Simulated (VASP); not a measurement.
# Ga2S3 (a cell with a defect) in VASP: single point with r2SCAN

Aim: the single point of Ga2S3 (a cell with a defect) with r2SCAN.

Everything below comes from runs of VASP 6.6.1. Logs are shortened: lines on timing, memory, paths and dates and some standing lists are left out, and cuts for length are marked.

### 1 The cell of the first run

The cell holds a defect, 10 atoms: a = 6.551 Å, b = 6.480 Å, c = 7.106 Å, α = 64.19°, β = 89.26°, γ = 119.70°.

### 2 Single point, r2SCAN

POSCAR

```
Ga2S3
1.0
    0.0374370000      6.5505920000     -0.0267720000
    5.6098170000     -3.2427850000      0.0450830000
    3.6487310000      0.0464230000     -6.0969760000
S Ga
6 4
Direct
    0.4423900000      0.0736310000      0.8854810000
    0.1035430000      0.9993610000      0.0169690000
    0.9192340000      0.0051550000      0.5108460000
    0.2516510000      0.6711540000      0.5037710000
    0.3952300000      0.6564330000      0.9856690000
    0.7729170000      0.3668960000      0.9894330000
    0.6340740000      0.0804890000      0.3613530000
    0.1508050000      0.4484620000      0.8784850000
    0.3006080000      0.4812760000      0.3232470000
    0.5682560000      0.3645410000      0.4863550000
```

INCAR.step1

```
SYSTEM = Ga2S3
PREC     = Accurate       ! precision mode
ENCUT    = 520            ! plane-wave cutoff, eV
ISMEAR   = -5             ! smearing method
SIGMA    = 0.1            ! smearing width, eV
LREAL    = .FALSE.        ! projectors in reciprocal space
LASPH    = .TRUE.         ! aspherical terms in the spheres
NELM     = 100            ! most SCF steps
NELECT   = 86.0         
GGA      = PE             ! functional
ALGO     = Normal         ! electronic algorithm
EDIFF    = 1E-4           ! SCF threshold, eV
LWAVE    = .TRUE.         ! write WAVECAR
LCHARG   = .FALSE.        ! write CHGCAR
```

INCAR.step2

```
SYSTEM = Ga2S3
PREC     = Accurate       ! precision mode
ENCUT    = 520            ! plane-wave cutoff, eV
EDIFF    = 1E-6           ! SCF threshold, eV
ISMEAR   = -1             ! smearing method
SIGMA    = 0.1            ! smearing width, eV
LREAL    = .FALSE.        ! projectors in reciprocal space
LASPH    = .TRUE.         ! aspherical terms in the spheres
NELM     = 100            ! most SCF steps
ALGO     = Normal         ! electronic algorithm
ISIF     = 2              ! what is computed and relaxed
LWAVE    = .FALSE.        ! write WAVECAR
LCHARG   = .FALSE.        ! write CHGCAR
METAGGA  = R2SCAN         ! meta-GGA
LMIXTAU  = .TRUE.       
LORBIT   = 10             ! projections on sites
NELECT   = 86.0         
ISTART   = 1
```

KPOINTS

```
Automatic mesh
0
Gamma
  4 4 3
  0.5 0 0
```

Potentials or basis: VASP PAW PBE potentials, release 64 (S, Ga_d).

Command:

```bash
> cat potpaw_PBE.64/S/POTCAR potpaw_PBE.64/Ga_d/POTCAR > POTCAR
> cp INCAR.step1 INCAR
> mpirun -np 1 vasp_std > vasp.out
> cp INCAR.step2 INCAR
> mpirun -np 1 vasp_std > vasp.out
```

OUTCAR:

```text
SYSTEM = Ga2S3
   PREC = Accurate
   ENCUT = 520
   EDIFF = 1E-6
   ISMEAR = -1
   LREAL = .FALSE.
   LASPH = .TRUE.
   NELM = 100
   ISIF = 2
   METAGGA = R2SCAN
   LORBIT = 10
   NELECT = 86.0
   ISTART = 1

 ion  position               nearest neighbor table
   1  0.442  0.074  0.885-   2 2.13   5 2.32  10 2.45   6 2.46
   2  0.104  0.999  0.017-   1 2.13   8 2.48
   3  0.919  0.005  0.511-   7 2.32   9 2.50
   4  0.252  0.671  0.504-   9 2.24   8 2.30   7 2.31
   5  0.395  0.656  0.986-   8 1.94   9 2.08   1 2.32
   6  0.773  0.367  0.989-   7 2.29   8 2.31   1 2.46
   7  0.634  0.080  0.361-   6 2.29   4 2.31   3 2.32  10 2.56
   8  0.151  0.448  0.878-   5 1.94   4 2.30   6 2.31   2 2.48
   9  0.301  0.481  0.323-   5 2.08   4 2.24  10 2.36   3 2.50
  10  0.568  0.365  0.486-   9 2.36   1 2.45   7 2.56

  LATTYP: Found a triclinic cell.
 ALAT       =     6.5447230791
 B/A-ratio  =     1.0009214453
 C/A-ratio  =     1.0856879031
 COS(alpha) =     0.0129746211
 COS(beta)  =     0.4439910236
 COS(gamma) =     0.5103232114

  Lattice vectors:

 A1 = (  -5.6472540000,  -3.3078070000,  -0.0183110000)
 A2 = (  -0.0374370000,  -6.5505920000,   0.0267720000)
 A3 = (  -3.6487310000,  -0.0464230000,   6.0969760000)

Analysis of symmetry for initial positions (statically):
=====================================================================
 Subroutine PRICEL returns:
 Original cell was already a primitive cell.

 Routine SETGRP: Setting up the symmetry group for a
 triclinic supercell.

 Subroutine GETGRP returns: Found  1 space group operations
 (whereof  1 operations were pure point group operations)
 out of a pool of  2 trial point group operations.

The static configuration has the point symmetry C_1 .

Analysis of symmetry for dynamics (positions and initial velocities):
=====================================================================
 Subroutine PRICEL returns:
 Original cell was already a primitive cell.

 Routine SETGRP: Setting up the symmetry group for a
 triclinic supercell.

 Subroutine GETGRP returns: Found  1 space group operations
 (whereof  1 operations were pure point group operations)
 out of a pool of  2 trial point group operations.

The dynamic configuration has the point symmetry C_1 .

 Subroutine INISYM returns: Found  1 space group operations
 (whereof  1 operations are pure point group operations),
 and found     1 'primitive' translations

----------------------------------------------------------------------------------------

                                     Primitive cell

  volume of cell :     225.5433

  direct lattice vectors                    reciprocal lattice vectors
     0.037437000  6.550592000 -0.026772000     0.087650983  0.152376150  0.053614877
     5.609817000 -3.242785000  0.045083000     0.177072715 -0.000578907  0.105964634
     3.648731000  0.046423000 -6.096976000     0.000924455 -0.000673369 -0.163467623

  length of vectors
     6.550753683  6.479794272  7.105526676     0.183781775  0.206357905  0.163471624

  position of ions in fractional coordinates (direct lattice)
     0.442390000  0.073631000  0.885481000
     0.103543000  0.999361000  0.016969000
     0.919234000  0.005155000  0.510846000
     0.251651000  0.671154000  0.503771000
     0.395230000  0.656433000  0.985669000
     0.772917000  0.366896000  0.989433000
     0.634074000  0.080489000  0.361353000
     0.150805000  0.448462000  0.878485000
     0.300608000  0.481276000  0.323247000
     0.568256000  0.364541000  0.486355000

  ion indices of the primitive-cell ions
   primitive index   ion index
                 1           1
                 2           2
                 3           3
                 4           4
                 5           5
                 6           6
                 7           7
                 8           8
                 9           9
                10          10

----------------------------------------------------------------------------------------

 KPOINTS: Automatic mesh

Automatic generation of k-mesh.
 Grid dimensions read from file:
 generate k-points for:    4    4    3

 Generating k-lattice:

  Cartesian coordinates                     Fractional coordinates (reciprocal lattice)
     0.021912746  0.038094037  0.013403719     0.250000000  0.000000000  0.000000000
     0.044268179 -0.000144727  0.026491158     0.000000000  0.250000000  0.000000000
     0.000308152 -0.000224456 -0.054489208     0.000000000 -0.000000000  0.333333333

  Length of vectors
     0.045945444  0.051589476  0.054490541

  Shift w.r.t. Gamma in fractional coordinates (k-lattice)
     0.500000000  0.000000000  0.000000000

 Subroutine IBZKPT returns following result:
 ===========================================

 Found     24 irreducible k-points:

 Following reciprocal coordinates:
            Coordinates               Weight
  0.125000 -0.000000  0.000000      2.000000
  0.375000 -0.000000  0.000000      2.000000
  0.125000  0.250000  0.000000      2.000000
  0.375000  0.250000  0.000000      2.000000
 -0.375000  0.250000 -0.000000      2.000000
 -0.125000  0.250000 -0.000000      2.000000
[... 16 lines left out ...]
 -0.375000 -0.250000  0.333333      2.000000
 -0.125000 -0.250000  0.333333      2.000000
   k-points           NKPTS =     24   k-points in BZ     NKDIM =     24   number of bands    NBANDS=     51
   number of dos      NEDOS =    301   number of ions     NIONS =     10
   total plane-waves  NPLWV = 129600
   dimension x,y,z NGX =    50 NGY =   48 NGZ =   54
   dimension x,y,z NGXF=   100 NGYF=   96 NGZF=  108
   ions per type =               6   4
   NGX,Y,Z   is equivalent  to a cutoff of  12.69, 12.31, 12.63 a.u.
   NGXF,Y,Z  is equivalent  to a cutoff of  25.38, 24.63, 25.27 a.u.
 SYSTEM =  Ga2S3
   PREC   = accura    normal or accurate (medium, high low for compatibility)
   ISTART =      1    job   : 0-new  1-cont  2-samecut
   ICHARG =      0    charge: 1-file 2-atom 10-const
   ISPIN  =      1    spin polarized calculation?
   LNONCOLLINEAR =      F non collinear calculations
   LSORBIT =      F    spin-orbit coupling
   LASPH  =      T    aspherical Exc in radial PAW
   ENCUT  =  520.0 eV  38.22 Ry    6.18 a.u.  12.18 12.05 13.21*2*pi/ulx,y,z
   NELM   =    100;   NELMIN=  2; NELMDL=  0     # of ELM steps
   EDIFF  = 0.1E-05   stopping-criterion for ELM
   LREAL  =      F    real-space projection
   EDIFFG = 0.1E-04   stopping-criterion for IOM
   NSW    =      0    number of steps for IOM
   IBRION =     -1    ionic relax: 0-MD 1-quasi-New 2-CG
   NFREE  =      0    steps in history (QN), initial steepest desc. (CG)
   ISIF   =      2    stress and relaxation
   ISYM   =      2    0-nonsym 1-usesym 2-fastsym
   POTIM  = 0.5000    time-step for ionic-motion
   TEBEG  =    0.0;   TEEND  =   0.0 temperature during run
   PSTRESS=    0.0 pullay stress
   NELECT =      86.0000    total number of electrons
   NUPDOWN=      -1.0000    fix difference up-down
   EMIN   =  10.00;   EMAX   =-10.00  energy-range for DOS
   EFERMI =   0.00;   METHOD = LEGACY
   ISMEAR =    -1;   SIGMA  =   0.10  broadening in eV -4-tet -1-fermi 0-gaus
   EFERMI_NEDOS =   21; number of points for ismear=-14 and -15
   IALGO  =     38    algorithm
   IMIX   =      4    mixing-type and parameters
     AMIX     =   0.40;   BMIX     =  1.00
     AMIX_MAG =   1.60;   BMIX_MAG =  1.00
  volume/ion in A,a.u.               =      22.55       152.20
  Fermi-wavevector in a.u.,A,eV,Ry     =   1.187128  2.243347 19.174334  1.409274
  Thomas-Fermi vector in A             =   2.323286
   LORBIT       =     10    0 simple, 1 ext, 2 COOP (PROOUT), +10 PAW based schemes
   METAGGA = R2SCAN    functional components
   LHFCALC =     F    Hartree Fock is set to
   AEXX    =    0.0000 exact exchange contribution
   IVDW    =     0    specifies the selected vdW correction
   LEPSILON=     F    determine dielectric tensor
   LRPA    =     F    only Hartree local field effects (RPA)
 non-spin polarized calculation
  energy-cutoff  :      520.00
  volume of cell :      225.54
 maximum number of plane-waves:      6098
 NGX is ok and might be reduce to    50
   NGX = 25   NGY = 25   NGZ = 27

 number of electron      86.0000007 magnetization

 Free energy of the ion-electron system (eV)
  ---------------------------------------------------
  ext. energy  EPLUGINS =         0.00000000
  ---------------------------------------------------
  free energy    TOTEN  =      -100.70838576 eV

  energy without entropy =     -100.52159830  energy(sigma->0) =     -100.61499203

 E-fermi :   3.0832     XC(G=0):  -9.6388

 val. band max:        3.0752672773   @ k =   0.3750  -0.0000   0.0000
 cond. band min:       3.1094476842   @ k =  -0.1250   0.2500  -0.0000
 fundamental gap:      0.0341804069
 Fermi energy:         3.0831566740

 k-point     1 :       0.1250   -0.0000    0.0000
  band No.  band energies     occupation
      1     -13.9000      2.00000
      2     -12.9945      2.00000
      3     -12.7158      2.00000
      4     -12.5808      2.00000
      5     -12.5361      2.00000
      6     -12.5183      2.00000
[... 43 lines left out ...]
     50       6.9614      0.00000
     51       7.5087      0.00000
[... 1240 lines left out ...]
     50       7.1495      0.00000
     51       7.6652      0.00000

------------------------ aborting loop because EDIFF is reached ----------------------------------------

  FORCE on cell =-STRESS in cart. coord.  units (eV):
  Direction    XX          YY          ZZ          XY          YZ          ZX
  --------------------------------------------------------------------------------------
  -------------------------------------------------------------------------------------
  Total       -8.6952803    -17.9003214    -10.4740049      2.0463280     -5.4411493     -4.7957593
  in kB      -61.7681068   -127.1573697    -74.4035193     14.5363694    -38.6519448    -34.0673293
  external PRESSURE =     -87.7763319 kB  Pullay stress =       0.0000000 kB

 VOLUME and BASIS-vectors are now :
 -----------------------------------------------------------------------------
  energy-cutoff  :      520.00
  volume of cell :      225.54
      direct lattice vectors                 reciprocal lattice vectors
     0.037437000  6.550592000 -0.026772000     0.087650983  0.152376150  0.053614877
     5.609817000 -3.242785000  0.045083000     0.177072715 -0.000578907  0.105964634
     3.648731000  0.046423000 -6.096976000     0.000924455 -0.000673369 -0.163467623

 POSITION                                       TOTAL-FORCE (eV/Angst)
 -----------------------------------------------------------------------------------
      3.66050      2.70025     -5.40728         1.354521     -1.922170     -0.650335
      5.67202     -2.56166     -0.06118         0.321768      1.109924      0.905541
      1.92727      6.02853     -3.13899         0.798536     -0.381024      0.750897
      5.61260     -0.50456     -3.04796         0.733135     -0.650334      0.389012
      7.29371      0.50608     -5.99059         4.190403      3.849874      0.479277
      5.69733      3.91923     -6.03670         0.224516     -0.381481      0.047277
      1.79375      3.90933     -2.21651        -0.016756      1.579654     -0.180650
      5.72679     -0.42562     -5.33992        -6.073189     -2.670103      1.612338
      3.89057      0.42349     -1.95718        -1.566873     -1.456788     -2.926278
      3.84086      2.56286     -2.96407         0.033939      0.922448     -0.427079
 -----------------------------------------------------------------------------------
    total drift:                                0.000198     -0.012785      0.009997

  FREE ENERGIE OF THE ION-ELECTRON SYSTEM (eV)
  ---------------------------------------------------
  free  energy   TOTEN  =      -100.7083857623 eV

  energy  without entropy=     -100.5215983009  energy(sigma->0) =     -100.61499203

 total charge

# of ion       s       p       d       tot
------------------------------------------
    1        1.411   2.079   0.000   3.490
    2        1.367   2.179   0.000   3.545
    3        1.352   2.219   0.000   3.571
    4        1.326   2.363   0.000   3.689
    5        1.349   2.453   0.000   3.802
    6        1.356   2.257   0.000   3.613
    7        0.811   0.696  10.019  11.525
    8        0.812   0.852  10.107  11.771
    9        0.827   0.805  10.048  11.680
   10        1.013   0.457   9.951  11.421
--------------------------------------------------
tot         11.625  16.359  40.125  68.108
```

Wall time 14 min (1 thread of AMD EPYC 9R45 (Zen 5), shared host); peak memory 0.46 GiB.

What came out:

| Quantity | Value |
| --- | --- |
| Free energy | -100.7084 eV |
| Largest force | 6.827 eV/Å |
| Valence electrons inside the program's atomic spheres | S 3.49, 3.54, 3.57, 3.69, 3.80, 3.61; Ga 11.53, 11.77, 11.68, 11.42 |

Forces on the atoms (eV/Å):
```
S    1.355 -1.922 -0.650
S    0.322  1.110  0.906
S    0.799 -0.381  0.751
S    0.733 -0.650  0.389
S    4.190  3.850  0.479
S    0.225 -0.381  0.047
Ga  -0.017  1.580 -0.181
Ga  -6.073 -2.670  1.612
Ga  -1.567 -1.457 -2.926
Ga   0.034  0.922 -0.427
```

Levels at points of the mesh, in eV from the Fermi level:
| k point | band 40 | band 41 | band 42 | band 43 | band 44 | band 45 | band 46 | band 47 |
| --- | --- | --- | --- | --- | --- | --- | --- | --- |
| (0.12, 0.00, 0.00) | -1.62 | -1.32 | -0.52 | -0.10 | 0.58 | 0.70 | 1.92 | 2.52 |

Caveat: the cell carries a net charge on a neutralising background, which shifts energy and pressure; the cell is charged against a uniform background, so pressure and absolute levels hang on convention; the PAW data sets were made with another functional, which shifts forces and pressure a little; tetrahedron occupations give inexact forces and stress in metals.
